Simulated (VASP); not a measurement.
# MoS2 in VASP: single point with LDA

Aim: the single point of MoS2 with LDA.

All numbers are computed with VASP 6.6.1; they aren't measurements. Logs are shortened: lines on timing, memory, paths and dates and some standing lists are left out, and cuts for length are marked.

## Step 1: The cell of the first run

The cell holds a slab with vacuum, 6 atoms: a = 3.185 Å, b = 3.185 Å, c = 21.671 Å, α = 90.00°, β = 90.00°, γ = 120.00°.

## Step 2: Single point, LDA

The input, INCAR:

```
PREC = Accurate ; ENCUT = 500
EDIFF = 1E-6 ; ISMEAR = 1
SIGMA = 0.1 ; LREAL = False
LASPH = True ; NELM = 120
ALGO = Normal ; ISIF = 2
LWAVE = False ; LCHARG = False
NBANDS = 35 ; GGA_COMPAT = False
```

The input, KPOINTS:

```
regular mesh
0
Gamma
  3 3 1
```

The input, POSCAR:

```
MoS2
1.0
    3.1845414600      0.0000000000      0.0000000000
   -1.5922707300      2.7578938000      0.0000000000
    0.0000000000      0.0000000000     21.6705347200
Mo S
2 4
Direct
    0.6666666667      0.3333333333      0.1488397700
    0.3333333333      0.6666666667      0.8511602300
    0.3333333333      0.6666666667      0.2203746100
    0.6666666667      0.3333333333      0.9227490000
    0.3333333333      0.6666666667      0.0772510000
    0.6666666667      0.3333333333      0.7796253900
```

Potentials or basis: VASP PAW LDA potentials, release 64 (Mo_sv, S).

On the command line:

```console
$ cat potpaw_LDA.64/Mo_sv/POTCAR potpaw_LDA.64/S/POTCAR > POTCAR
$ mpirun -np 1 vasp_std > vasp.out
```

OUTCAR:

```text
PREC = Accurate
   ENCUT = 500
   EDIFF = 1E-6
   ISMEAR = 1
   LREAL = False
   LASPH = True
   NELM = 120
   ISIF = 2

 ion  position               nearest neighbor table
   1  0.667  0.333  0.149-   3 2.40   3 2.40   3 2.40   5 2.41   5 2.41   5 2.41
   2  0.333  0.667  0.851-   6 2.40   6 2.40   6 2.40   4 2.41   4 2.41   4 2.41
   3  0.333  0.667  0.220-   1 2.40   1 2.40   1 2.40
   4  0.667  0.333  0.923-   2 2.41   2 2.41   2 2.41
   5  0.333  0.667  0.077-   1 2.41   1 2.41   1 2.41
   6  0.667  0.333  0.780-   2 2.40   2 2.40   2 2.40

  LATTYP: Found a hexagonal cell.
 ALAT       =     3.1845414600
 C/A-ratio  =     6.8049152420

  Lattice vectors:

 A1 = (   3.1845414600,   0.0000000000,   0.0000000000)
 A2 = (  -1.5922707300,   2.7578938000,   0.0000000000)
 A3 = (   0.0000000000,   0.0000000000,  21.6705347200)

Analysis of symmetry for initial positions (statically):
=====================================================================
 Subroutine PRICEL returns:
 Original cell was already a primitive cell.

 Routine SETGRP: Setting up the symmetry group for a
 hexagonal supercell.

 Subroutine GETGRP returns: Found 12 space group operations
 (whereof 12 operations were pure point group operations)
 out of a pool of 24 trial point group operations.

The static configuration has the point symmetry D_3d.

Analysis of symmetry for dynamics (positions and initial velocities):
=====================================================================
 Subroutine PRICEL returns:
 Original cell was already a primitive cell.

 Routine SETGRP: Setting up the symmetry group for a
 hexagonal supercell.

 Subroutine GETGRP returns: Found 12 space group operations
 (whereof 12 operations were pure point group operations)
 out of a pool of 24 trial point group operations.

The dynamic configuration has the point symmetry D_3d.

 Subroutine INISYM returns: Found 12 space group operations
 (whereof 12 operations are pure point group operations),
 and found     1 'primitive' translations

----------------------------------------------------------------------------------------

                                     Primitive cell

  volume of cell :     190.3242

  direct lattice vectors                    reciprocal lattice vectors
     3.184541460  0.000000000  0.000000000     0.314016951  0.181297772  0.000000000
    -1.592270730  2.757893800  0.000000000     0.000000000  0.362595543  0.000000000
     0.000000000  0.000000000 21.670534720     0.000000000  0.000000000  0.046145608

  length of vectors
     3.184541460  3.184541457 21.670534720     0.362595543  0.362595543  0.046145608

  position of ions in fractional coordinates (direct lattice)
     0.666666667  0.333333333  0.148839770
     0.333333333  0.666666667  0.851160230
     0.333333333  0.666666667  0.220374610
     0.666666667  0.333333333  0.922749000
     0.333333333  0.666666667  0.077251000
     0.666666667  0.333333333  0.779625390

  ion indices of the primitive-cell ions
   primitive index   ion index
                 1           1
                 2           2
                 3           3
                 4           4
                 5           5
                 6           6

----------------------------------------------------------------------------------------

 KPOINTS: regular mesh

Automatic generation of k-mesh.
 Grid dimensions read from file:
 generate k-points for:    3    3    1

 Generating k-lattice:

  Cartesian coordinates                     Fractional coordinates (reciprocal lattice)
     0.104672317  0.060432591  0.000000000     0.333333333  0.000000000  0.000000000
     0.000000000  0.120865181  0.000000000     0.000000000  0.333333333  0.000000000
     0.000000000  0.000000000  0.046145608     0.000000000  0.000000000  1.000000000

  Length of vectors
     0.120865181  0.120865181  0.046145608

  Shift w.r.t. Gamma in fractional coordinates (k-lattice)
     0.000000000  0.000000000  0.000000000

 Subroutine IBZKPT returns following result:
 ===========================================

 Found      3 irreducible k-points:

 Following reciprocal coordinates:
            Coordinates               Weight
  0.000000  0.000000  0.000000      1.000000
  0.333333 -0.000000  0.000000      6.000000
  0.333333  0.333333  0.000000      2.000000
   k-points           NKPTS =      3   k-points in BZ     NKDIM =      3   number of bands    NBANDS=     35
   number of dos      NEDOS =    301   number of ions     NIONS =      6
   total plane-waves  NPLWV =  92160
   dimension x,y,z NGX =    24 NGY =   24 NGZ =  160
   dimension x,y,z NGXF=    48 NGYF=   48 NGZF=  320
   ions per type =               2   4
   NGX,Y,Z   is equivalent  to a cutoff of  12.53, 12.53, 12.27 a.u.
   NGXF,Y,Z  is equivalent  to a cutoff of  25.06, 25.06, 24.55 a.u.
 SYSTEM =  unknown system
   PREC   = accura    normal or accurate (medium, high low for compatibility)
   ISTART =      0    job   : 0-new  1-cont  2-samecut
   ICHARG =      2    charge: 1-file 2-atom 10-const
   ISPIN  =      1    spin polarized calculation?
   LNONCOLLINEAR =      F non collinear calculations
   LSORBIT =      F    spin-orbit coupling
   LASPH  =      T    aspherical Exc in radial PAW
   ENCUT  =  500.0 eV  36.75 Ry    6.06 a.u.   5.81  5.81 39.51*2*pi/ulx,y,z
   NELM   =    120;   NELMIN=  2; NELMDL= -5     # of ELM steps
   EDIFF  = 0.1E-05   stopping-criterion for ELM
   LREAL  =      F    real-space projection
   EDIFFG = 0.1E-04   stopping-criterion for IOM
   NSW    =      0    number of steps for IOM
   IBRION =     -1    ionic relax: 0-MD 1-quasi-New 2-CG
   NFREE  =      0    steps in history (QN), initial steepest desc. (CG)
   ISIF   =      2    stress and relaxation
   ISYM   =      2    0-nonsym 1-usesym 2-fastsym
   POTIM  = 0.5000    time-step for ionic-motion
   TEBEG  =    0.0;   TEEND  =   0.0 temperature during run
   PSTRESS=    0.0 pullay stress
   NELECT =      52.0000    total number of electrons
   NUPDOWN=      -1.0000    fix difference up-down
   EMIN   =  10.00;   EMAX   =-10.00  energy-range for DOS
   EFERMI =   0.00;   METHOD = LEGACY
   ISMEAR =     1;   SIGMA  =   0.10  broadening in eV -4-tet -1-fermi 0-gaus
   EFERMI_NEDOS =   21; number of points for ismear=-14 and -15
   IALGO  =     38    algorithm
   IMIX   =      4    mixing-type and parameters
     AMIX     =   0.40;   BMIX     =  1.00
     AMIX_MAG =   1.60;   BMIX_MAG =  1.00
  volume/ion in A,a.u.               =      31.72       214.06
  Fermi-wavevector in a.u.,A,eV,Ry     =   1.062294  2.007444 15.353737  1.128468
  Thomas-Fermi vector in A             =   2.197739
   LORBIT       =      0    0 simple, 1 ext, 2 COOP (PROOUT), +10 PAW based schemes
   GGA     = CA    functional components
   LHFCALC =     F    Hartree Fock is set to
   AEXX    =    0.0000 exact exchange contribution
   IVDW    =     0    specifies the selected vdW correction
   LEPSILON=     F    determine dielectric tensor
   LRPA    =     F    only Hartree local field effects (RPA)
 non-spin polarized calculation
 Methfessel and Paxton  Order N= 1 SIGMA  =   0.10
  energy-cutoff  :      500.00
  volume of cell :      190.32
 maximum number of plane-waves:      4836
 NGX is ok and might be reduce to    24

 number of electron      52.0000004 magnetization

 Free energy of the ion-electron system (eV)
  ---------------------------------------------------
  ext. energy  EPLUGINS =         0.00000000
  ---------------------------------------------------
  free energy    TOTEN  =       -48.80721376 eV

  energy without entropy =      -48.80785799  energy(sigma->0) =      -48.80742850

 E-fermi :   1.5244     XC(G=0):  -6.8020

 val. band max:        1.4401732805   @ k =   0.0000   0.0000   0.0000
 cond. band min:       2.7231619406   @ k =   0.3333   0.3333   0.0000
 fundamental gap:      1.2829886601
 Fermi energy:         1.5243613869

 k-point     1 :       0.0000    0.0000    0.0000
  band No.  band energies     occupation
      1     -59.3278      2.00000
      2     -59.3278      2.00000
      3     -33.7392      2.00000
      4     -33.7392      2.00000
      5     -33.4311      2.00000
      6     -33.4311      2.00000
      7     -33.4311      2.00000
      8     -33.4311      2.00000
      9     -13.0272      2.00000
     10     -12.9525      2.00000
     11     -11.7107      2.00000
     12     -11.5841      2.00000
     13      -4.7628      2.00000
     14      -4.4058      2.00000
     15      -1.5504      2.00000
     16      -1.5504      2.00000
     17      -1.5472      2.00000
     18      -1.5472      2.00000
     19      -1.1249      2.00000
     20      -0.4749      2.00000
     21      -0.4749      2.00000
     22      -0.4636      2.00000
     23      -0.4636      2.00000
     24      -0.2877      2.00000
     25       0.9303      2.00000
     26       1.4402      2.00000
     27       3.8232      0.00000
     28       3.8232      0.00000
     29       3.8304      0.00000
     30       3.8304      0.00000
     31       4.1021      0.00000
     32       4.1021      0.00000
     33       4.1465      0.00000
     34       4.1465      0.00000
     35       6.6066      0.00000

 k-point     2 :       0.3333   -0.0000    0.0000
  band No.  band energies     occupation
      1     -59.2988      2.00000
      2     -59.2988      2.00000
      3     -33.7190      2.00000
      4     -33.7190      2.00000
      5     -33.6819      2.00000
      6     -33.6819      2.00000
      7     -33.4974      2.00000
      8     -33.4974      2.00000
      9     -11.6974      2.00000
     10     -11.6400      2.00000
     11     -11.1581      2.00000
     12     -11.0901      2.00000
     13      -4.2764      2.00000
     14      -4.1474      2.00000
     15      -3.2439      2.00000
     16      -3.1008      2.00000
     17      -2.9053      2.00000
     18      -2.7130      2.00000
     19      -1.8252      2.00000
     20      -1.8060      2.00000
     21      -0.6472      2.00000
     22      -0.4285      2.00000
     23      -0.3342      2.00000
     24      -0.3033      2.00000
     25       0.0850      2.00000
     26       0.1697      2.00000
     27       3.2995     -0.00000
     28       3.3247     -0.00000
     29       3.3686     -0.00000
     30       3.5934      0.00000
     31       4.3390      0.00000
     32       4.6692      0.00000
     33       5.1495      0.00000
     34       5.2469      0.00000
     35       8.3132      0.00000

 k-point     3 :       0.3333    0.3333    0.0000
  band No.  band energies     occupation
      1     -59.2843      2.00000
      2     -59.2843      2.00000
      3     -33.7191      2.00000
      4     -33.7191      2.00000
      5     -33.6738      2.00000
      6     -33.6738      2.00000
      7     -33.6530      2.00000
      8     -33.6530      2.00000
      9     -10.8270      2.00000
     10     -10.8270      2.00000
     11     -10.7537      2.00000
     12     -10.7537      2.00000
     13      -4.4069      2.00000
     14      -4.3595      2.00000
     15      -3.5796      2.00000
     16      -3.5796      2.00000
     17      -3.0662      2.00000
     18      -2.9873      2.00000
     19      -2.4854      2.00000
     20      -2.4854      2.00000
     21      -1.8330      2.00000
     22      -1.8330      2.00000
     23      -1.0287      2.00000
     24      -1.0287      2.00000
     25       1.0732      2.00000
     26       1.1250      2.00000
     27       2.7232     -0.00000
     28       2.7232     -0.00000
     29       3.9412      0.00000
     30       4.3201      0.00000
     31       4.6942      0.00000
     32       4.6942      0.00000
     33       5.9531      0.00000
     34       5.9531      0.00000
     35       7.9032      0.00000

------------------------ aborting loop because EDIFF is reached ----------------------------------------

  FORCE on cell =-STRESS in cart. coord.  units (eV):
  Direction    XX          YY          ZZ          XY          YZ          ZX
  --------------------------------------------------------------------------------------
  -------------------------------------------------------------------------------------
  Total       -4.3443635     -4.3443634     -3.5329543      0.0000000      0.0000000     -0.0000000
  in kB      -36.5714905    -36.5714904    -29.7409290      0.0000000      0.0000000     -0.0000000
  external PRESSURE =     -34.2946366 kB  Pullay stress =       0.0000000 kB

 VOLUME and BASIS-vectors are now :
 -----------------------------------------------------------------------------
  energy-cutoff  :      500.00
  volume of cell :      190.32
      direct lattice vectors                 reciprocal lattice vectors
     3.184541460  0.000000000  0.000000000     0.314016951  0.181297772  0.000000000
    -1.592270730  2.757893800  0.000000000     0.000000000  0.362595543  0.000000000
     0.000000000  0.000000000 21.670534720     0.000000000  0.000000000  0.046145608

 POSITION                                       TOTAL-FORCE (eV/Angst)
 -----------------------------------------------------------------------------------
      1.59227      0.91930      3.22544        -0.000000      0.000000      0.012803
     -0.00000      1.83860     18.44510         0.000000      0.000000     -0.012803
     -0.00000      1.83860      4.77564         0.000000     -0.000000     -0.538816
      1.59227      0.91930     19.99646        -0.000000      0.000000     -0.472092
     -0.00000      1.83860      1.67407         0.000000     -0.000000      0.472092
      1.59227      0.91930     16.89490        -0.000000      0.000000      0.538816
 -----------------------------------------------------------------------------------
    total drift:                                0.000000     -0.000000      0.000000

  FREE ENERGIE OF THE ION-ELECTRON SYSTEM (eV)
  ---------------------------------------------------
  free  energy   TOTEN  =       -48.8072137581 eV

  energy  without entropy=      -48.8078579883  energy(sigma->0) =      -48.80742850
```

Run time: 57 s. Hardware: 1 thread of Intel Xeon 8481C, shared host; peak memory 0.22 GiB.

What came out:

```yaml
Free_energy: -48.8072 eV
Largest_force: 0.539 eV/Å
Band_gap_on_the_k_mesh: 1.28 eV (least direct gap 1.60 eV)
```

Forces on the atoms (eV/Å):
```
Mo   0.000  0.000  0.013
Mo   0.000  0.000 -0.013
S    0.000  0.000 -0.539
S    0.000  0.000 -0.472
S    0.000  0.000  0.472
S    0.000  0.000  0.539
```

Levels at points of the mesh, in eV from the valence-band top:
| k point | band 24 | band 25 | band 26 | band 27 | band 28 | band 29 |
| --- | --- | --- | --- | --- | --- | --- |
| (0.00, 0.00, 0.00) | -1.73 | -0.51 | 0.00 | 2.38 | 2.38 | 2.39 |

Caveat: the k points lie up to 0.76 Å⁻¹ apart; there is no dipole correction, which matters where the two faces differ.
